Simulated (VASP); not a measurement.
Set up this calculation in VASP 6.6.1, as the native input.

- Task: single point
- Functional: PBE
- Dispersion: D3(BJ)
- Potentials or basis: VASP PAW PBE potentials, release 64 (In_d, As)
- Cutoff: 400 eV
- k mesh: 6 × 6 × 1
- Occupations: gaussian, width 0.05 eV
- Spin: no spin polarisation
- Dipole correction: yes
- Further INCAR settings: ALGO = Normal; EDIFF = 1e-06; NBANDS = 26; NELMDL = -8

The structure of InAs lies in POSCAR:

```
InAs
1.0
    4.3353547912      0.0000000000      0.0000000000
   -2.1676773956      3.7545273836      0.0000000000
    0.0000000000      0.0000000000     18.8390652132
In As
2 2
Direct
    0.3333333333      0.6666666667      0.2744049425
    0.0000000000      1.4444444444      0.5376628351
    0.6666666667      0.3333333333      0.2388653550
    0.3333333333      1.1111111111      0.5021232476
```

This cell differs from its parent crystal: layers slid over each other.

These files were run (other wordings do the same):

INCAR

```
ALGO = Normal
DIPOL = 0.5 0.5 0.388
EDIFF = 1E-6
ENCUT = 400
GGA = PE
GGA_COMPAT = F
IDIPOL = 3
ISIF = 2
ISMEAR = 0
IVDW = 12
LASPH = T
LCHARG = T
LDIPOL = T
LELF = T
LREAL = F
LVACPOTAV = T
LVHAR = T
LWAVE = F
NBANDS = 26
NELM = 120
NELMDL = -8
PREC = Accurate
SIGMA = 0.05
```

KPOINTS

```
k-points
0
Gamma
  6 6 1
```

Potentials or basis: VASP PAW PBE potentials, release 64 (In_d, As).

Command:

```bash
$ cat potpaw_PBE.64/In_d/POTCAR potpaw_PBE.64/As/POTCAR > POTCAR
$ mpirun -np 1 vasp_std > vasp.out
```

Results of the run:

The largest force is 0.112 eV/Å. The band gap on the k mesh is 0.10 eV. The dispersion energy per atom is -0.169 eV.

Caveat: the cell differs from its parent crystal (layers slid over each other); semilocal functionals underestimate gaps, and a narrow one can read as zero; spin-orbit coupling is left out, which moves the levels of the heavy elements.

It took 4.2 min on 1 thread of Intel Xeon 8481C (shared host), peak memory 0.36 GiB.
